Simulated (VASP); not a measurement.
Here is a VASP 6.6.1 calculation.

The input INCAR:

```
PREC = Accurate ; ENCUT = 500
EDIFF = 1E-6 ; ISMEAR = 0
SIGMA = 0.1 ; LREAL = F
LASPH = T ; NELM = 120
ALGO = Normal ; ISIF = 2
LWAVE = F ; LCHARG = F
GGA = PE ; NBANDS = 20
GGA_COMPAT = F
```

Contents of KPOINTS:

```
regular mesh
0
Gamma
  4 4 4
```

Contents of POSCAR:

```
Al5Cl
1.0
    0.0000000000      3.8853963337      3.8853963337
    3.8853963337      0.0000000000      3.8853963337
    3.8853963337      3.8853963337      0.0000000000
Al Cl
5 1
Direct
    0.3752933141      0.8741200578      0.3752933141
    0.3752933141      0.3752933141      0.3752933141
    0.7500000000      0.7500000000      0.7500000000
    0.8741200578      0.3752933141      0.3752933141
    0.3752933141      0.3752933141      0.8741200578
    0.0000000000      0.0000000000      0.0000000000
```

Potentials or basis: VASP PAW PBE potentials, release 64 (Al, Cl).

Command:

```console
$ cat potpaw_PBE.64/Al/POTCAR potpaw_PBE.64/Cl/POTCAR > POTCAR
$ mpirun -np 1 vasp_std > vasp.out
```

(1) Predict the pressure.

(2) Estimate the band gap on the k mesh.

## Answers

(1) 0.0 GPa.

(2) zero (bands 11 and 12 overlap by 3.04 eV).

Time and hardware: the PBE single point behind this (6 atoms in its input) needed 16 s (wall time) on one MPI rank of Intel Xeon 8481C. The host was shared, so the time is rough.
